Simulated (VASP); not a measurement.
The system is AlFe.

```
Fe Al
1.0
     2.91000    0.00000    0.00000
     0.00000    2.91000    0.00000
     0.00000    0.00000    2.91000
Fe Al
1 1
Direct
  0.50000 0.50000 0.50000
  0.00000 0.00000 0.00000
```

- Program: VASP 6.6.1
- Task: relaxation of cell and atoms
- Functional: PBEsol
- Potentials or basis: VASP PAW PBE potentials, release 64 (Fe, Al)
- Cutoff: 600 eV
- k mesh: 9 × 9 × 9
- Occupations: fermi-dirac, width 0.05 eV
- Spin: collinear spin, ferromagnetic start
- Starting moments: [3.0, 0.0] μB

At the start: pressure -11.1 GPa; volume 12.32 Å³/atom.

How do energy, volume and symmetry change on relaxing?

Over 3 steps the energy falls by 29.7 meV/atom and the volume is 11.52 Å³/atom (-6.5 %); space group Pm-3m (No. 221, to 0.1 Å) before and after; moment 0.60 μB per cell.

Step by step:
```
step  energy change (eV)  largest force (eV/Å)  pressure (GPa)  volume (Å³)
   1              0.0000                0.0000          -11.13        24.64
   2             -0.0104                0.0000           12.52        21.71
   3             -0.0594                0.0000           -0.09        23.04
```

Final structure:
```
CELL_PARAMETERS angstrom
2.84563 0.00000 0.00000
0.00000 2.84563 0.00000
0.00000 0.00000 2.84563
ATOMIC_POSITIONS crystal
Fe 0.50000 0.50000 0.50000
Al 0.00000 0.00000 0.00000
```

Caveat: the PAW data sets were made with another functional, which shifts forces and pressure a little.

Timing: the PBEsol cell relaxation behind this (2 atoms in its input) took 20 s of wall time on one MPI rank of Intel Xeon 6975P-C (Granite Rapids). The command was `mpirun -np 1 vasp_std > vasp.out`. The host was shared, so the time is rough.
